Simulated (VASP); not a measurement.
Crystal: Mg2O5.

```
Mg O
1.0
    -2.59654    2.59654    3.12141
     2.59654   -2.59654    3.12141
     2.59654    2.59654   -3.12141
Mg O
2 5
Direct
  0.75000 0.25000 0.50000
  0.25000 0.75000 0.50000
  0.50000 0.50000 0.50000
  0.00000 0.00000 0.50000
  0.50000 0.00000 0.00000
  0.00000 0.50000 0.00000
  0.50000 0.50000 0.00000
```

The cell was generated, and may not be a known phase.

```yaml
Program: VASP 6.6.1
Task: relaxation of cell and atoms
Functional: PBE
Potentials_or_basis: VASP PAW PBE potentials, release 64 (Mg, O)
Cutoff: 600 eV
k_mesh: 4 × 4 × 4
Occupations: gaussian, width 0.2 eV
Spin: no spin polarisation
```

At the start: pressure 12.3 GPa; volume 12.03 Å³/atom.

Problem. Where does the relaxation end?

Solution. Over 3 steps the energy falls by 59.4 meV/atom and the volume is 13.13 Å³/atom (+9.2 %); space group I4/mmm (No. 139, to 0.1 Å) before and after.

The path:
```tsv
step	energy change (eV)	largest force (eV/Å)	pressure (GPa)	volume (Å³)
1	0.0000	0.0000	12.28	84.18
2	-0.3376	0.0000	-4.48	95.77
3	-0.4159	0.0000	-0.28	91.89
```

Final structure:
```
Mg O
1.0
    -2.71436    2.71436    3.11798
     2.71436   -2.71436    3.11798
     2.71436    2.71436   -3.11798
Mg O
2 5
Cartesian
  0.0000 2.7144 1.5590
  2.7144 0.0000 1.5590
  1.3572 1.3572 1.5590
  1.3572 1.3572 -1.5590
  -1.3572 1.3572 1.5590
  1.3572 -1.3572 1.5590
  0.0000 0.0000 3.1180
```

Caveat: the k points lie up to 0.38 Å⁻¹ apart in the final cell, too coarse for converged energies and pressures of a metal.

Run time: the PBE cell relaxation behind this (7 atoms in its input) took 2.3 min (wall time) on one MPI rank of Intel Xeon (Emerald Rapids). Command: `mpirun -np 1 vasp_std > vasp.out`. The host was shared with other jobs.
